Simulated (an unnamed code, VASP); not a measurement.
## HfO2: VASP beside the unnamed code

```xyz
12
Lattice="5.0135 0.0000 0.0000 0.0000 5.0798 0.0000 -0.8411 0.0000 5.1074" Properties=species:S:1:pos:R:3 pbc="T T T"
Hf    0.7857    2.3383    3.6161
Hf    2.9661    4.8782    4.0451
Hf    3.3867    2.7416    1.4914
Hf    1.2063    0.2017    1.0623
O    -0.3402    0.8554    4.3245
O     4.0920    3.3954    3.3367
O     4.5126    4.2244    0.7830
O     0.0804    1.6845    1.7707
O     1.4252    3.7687    5.0058
O     2.3266    1.2288    2.6554
O     2.7472    1.3111    0.1016
O     1.8457    3.8510    2.4521
```

Alike in both runs: task single point; functional PBEsol; dispersion D3(BJ); k mesh 5 × 5 × 5; occupations fermi-dirac, width 0.05 eV; no spin polarisation.

|  | VASP | unnamed code |
| --- | --- | --- |
| version | VASP 6.6.1 | unnamed code |
| potentials or method | VASP PAW PBE potentials, release 64 (Hf_pv, O) | unnamed-code PAW |
| plane-wave cutoff (eV) | 520 | 420 |
| valence electrons in the cell | 88 | 152 |

```csv
,VASP,unnamed code,unnamed code less VASP
gap on the k mesh at the Fermi level (eV),4.27,4.30,+0.029
least direct gap on the mesh (eV),4.32,4.35,+0.026
pressure (GPa),8.8,12.1,+3.28
"traceless stress, the component that is largest in VASP (GPa)",0.95,1.15,+0.201
rms of the force components (eV/Å),0.299,0.321,+0.0221
```

VASP's potentials were made for PBE, not for PBEsol. Atom by atom the forces differ by 0.033 eV/Å (rms over components). VASP's potentials hold 88 valence electrons a cell and the unnamed code's 152, so a difference there can come from the potentials and not from the codes.

Neither program's run includes spin-orbit coupling. Noted on the unnamed code's run: odd divisions of the mesh miss points on the zone boundary, where band edges often lie, so the gap on the mesh can be too wide.

Time and hardware:

- unnamed code: 11 s of wall time on 2 threads of an Intel Xeon at 2.6 GHz (Ice Lake), started by `dft run input.yaml --threads 2 --pin off --max-ram 5120MiB --backend cpu --events-out ev --progress --plain --runs-dir out`.

Each run was timed once on a host shared with other jobs, which can slow it. A run may also have computed things that aren't shown. The unnamed code was a development build. These times show the scale of the cost.
